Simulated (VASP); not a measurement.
HfNb2O5:

```
Hf Nb O
1.0
     3.96550    0.00000    0.00000
     0.00000    3.96550    0.00000
     0.00000    0.00000    5.50469
Hf Nb O
1 2 5
Direct
  0.50000 0.50000 0.50000
  0.50000 0.50000 0.00000
  0.00000 0.00000 0.50000
  0.50000 0.00000 0.25000
  0.00000 0.50000 0.25000
  0.50000 0.00000 0.75000
  0.00000 0.50000 0.75000
  0.00000 0.00000 0.00000
```

The cell was generated, and may not be a known phase.

* Program: VASP 6.6.1
* Task: relaxation of cell and atoms
* Functional: PBE
* Potentials or basis: VASP PAW PBE potentials, release 64 (Hf_pv, Nb_sv, O)
* Cutoff: 600 eV
* k mesh: 3 × 3 × 2
* Occupations: gaussian, width 0.15 eV
* Spin: no spin polarisation

At the start: pressure -18.6 GPa; volume 10.82 Å³/atom.

Task: How do energy, volume and symmetry change on relaxing?

Result: Over 9 steps the energy falls by 268.5 meV/atom and the volume is 10.30 Å³/atom (-4.8 %); space group P4/mmm (No. 123, to 0.1 Å) before and after.

Step by step:
| step | energy change (eV) | largest force (eV/Å) | pressure (GPa) | volume (Å³) |
| --- | --- | --- | --- | --- |
| 1 | 0.0000 | 2.9701 | -18.64 | 86.56 |
| 2 | -0.9976 | 0.4367 | 34.61 | 71.70 |
| 3 | -1.3882 | 1.6640 | 10.94 | 76.23 |
| 4 | -2.0278 | 0.0436 | 6.03 | 79.44 |
| 5 | -2.0644 | 0.5914 | 5.35 | 80.61 |
| 6 | -2.0735 | 0.5530 | -7.27 | 85.12 |
| 7 | -2.1412 | 0.0291 | -1.55 | 82.88 |
| 8 | -2.1465 | 0.0798 | 0.91 | 82.16 |
| 9 | -2.1482 | 0.0639 | 0.08 | 82.40 |

Final structure:
```
CELL_PARAMETERS angstrom
3.77739 0.00000 0.00000
0.00000 3.77739 0.00000
0.00000 0.00000 5.77493
ATOMIC_POSITIONS crystal
Hf 0.50000 0.50000 0.50000
Nb 0.50000 0.50000 0.00000
Nb 0.00000 0.00000 0.50000
O 0.50000 0.00000 0.29442
O 0.00000 0.50000 0.29442
O 0.50000 0.00000 0.70558
O 0.00000 0.50000 0.70558
O 0.00000 0.00000 0.00000
```

Caveat: the k points lie up to 0.55 Å⁻¹ apart in the final cell, too coarse for converged energies and pressures of a metal; the relaxation stopped at a loose force limit of 0.08 eV/Å, so its end isn't a converged minimum.

Cost: the PBE cell relaxation behind this (8 atoms in its input) took 4.7 min of wall time on one MPI rank of Intel Xeon 8481C. The command was `mpirun -np 1 vasp_std > vasp.out`. The host was shared with other jobs.
